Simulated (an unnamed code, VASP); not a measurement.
PbS: VASP beside the unnamed code

POSCAR

```
PbS
1.0
    3.6351320118      0.0000000000      0.0000000000
    0.0000000000      3.6351320118      0.0000000000
    0.0000000000      0.0000000000      3.6351320118
Pb S
1 1
Direct
    0.0000000000      0.0000000000      0.0000000000
    0.5000000000      0.5000000000      0.5000000000
```

File INCAR.step1:

```
SYSTEM = PbS
PREC = Accurate ; ENCUT = 520
EDIFF = 1E-5 ; ISMEAR = -1
SIGMA = 0.02 ; LREAL = .FALSE.
LASPH = .TRUE. ; NELM = 60
ALGO = Normal ; ISIF = 2
LWAVE = .TRUE. ; LCHARG = .FALSE.
NBANDS = 17 ; GGA = PE
```

The input INCAR.step2:

```
SYSTEM = PbS
PREC = Accurate ; ENCUT = 520
EDIFF = 1E-6 ; ISMEAR = -1
SIGMA = 0.02 ; LREAL = .FALSE.
LASPH = .TRUE. ; NELM = 60
ALGO = Normal ; ISIF = 2
LWAVE = .FALSE. ; LCHARG = .FALSE.
GGA = PE ; LHFCALC = .TRUE.
AEXX = 0.1 ; HFSCREEN = 0.2078
PRECFOCK = Normal ; NBANDS = 17
ISTART = 1
```

KPOINTS

```
Automatic mesh
0
G
  4 4 4
  0 0 0
```

Input for the unnamed code:

```yaml
crystal:
  lattice:
    - [3.6351320118, 0.0, 0.0]
    - [0.0, 3.6351320118, 0.0]
    - [0.0, 0.0, 3.6351320118]
  atoms:
    - { symbol: Pb, position: [0.0, 0.0, 0.0] }
    - { symbol: S, position: [0.5, 0.5, 0.5] }
kpoints:
  mp_grid: { grid: [4, 4, 4] }
hamiltonian:
  xc:
    exchange: pbe
    correlation: pbe
    exx: { coeff: 0.1, omega: 0.2078 }
scf:
  occupations: { method: fermi_dirac, width: 0.02 }
  n_extra_bands: 4
output:
  forces: true
  stress: true
  eigenvalues: true
```

Alike in both runs: task single point; functional PBE-based screened hybrid with a share of 0.1 of exact exchange and HFSCREEN = 0.2078; k mesh 4 × 4 × 4; occupations fermi-dirac, width 0.02 eV; no spin polarisation.

|  | VASP | unnamed code |
| --- | --- | --- |
| version | VASP 6.6.1 | unnamed code |
| potentials or method | VASP PAW PBE potentials, release 64 (Pb_d, S) | plane waves |
| plane-wave cutoff (eV) | 520 | 420 |
| valence electrons in the cell | 20 | 20 |

```csv
,VASP,unnamed code,unnamed code less VASP
pressure (GPa),-0.7,-0.6,+0.12
```

VASP's potentials were made for PBE, not for PBE-based screened hybrid. The unnamed code's warnings: filled band counts differ across k points, stress exchange threshold loose, stress scf threshold loose.

The k mesh is coarse, so the values compare programs but aren't converged. Neither program's run includes spin-orbit coupling.

Run times:

- unnamed code: 9.1 s of wall time on 4 threads of an Arm Neoverse N1, started by `dft run input.yaml --threads 4 --pin off --max-ram 3686MiB --backend cpu --events-out ev --progress --plain --runs-dir out`.

Each time is that of a single run on a host shared with other jobs, which can slow it. A time includes anything else that the run computed. The unnamed code was a development build. These times show the scale of the cost.
